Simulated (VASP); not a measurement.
Runs of VASP 6.6.1 on FeSi. The structure is that of space group Pm-3m (No. 221), or close to it. The cells are those of the table. The cell was generated, and may not be a known phase.

```tsv
task	cell	k mesh	cutoff (eV)	gap on the mesh (eV)	pressure (GPa)	moment (μB)
single point	a = 2.766 Å, 2 atoms	6 × 6 × 6	520	none	(a)	0.06
single point	a = 3.131 Å, 2 atoms	6 × 6 × 6	520	none	-26.9	1.78
single point	a = 2.759 Å, 2 atoms	20 × 20 × 20	520	none	(b)	0.00
relaxation of cell and atoms	relaxed from a = 3.131 Å, 2 atoms	6 × 6 × 6	600	none	-0.6	0.06
```

Alike in all rows: level PBE; potentials or basis VASP PAW PBE potentials, release 64 (Fe, Si).

Q: Estimate the missing entries.

A: (a) -0.1; (b) 0.3.

Caveats: some runs use coarse meshes; the cell stands under tension (at least some runs).

A gap of «none» marks levels without a gap at the run's occupations.

Wall-clock times with 2 atoms in the input: PBE single point (3 runs), 8.3 to 65 s each; PBE cell relaxation, 73 s. They ran on one MPI rank of Intel Xeon 6975P-C (Granite Rapids). This isn't a like-for-like benchmark. The hosts were shared with other jobs, which can slow a run.
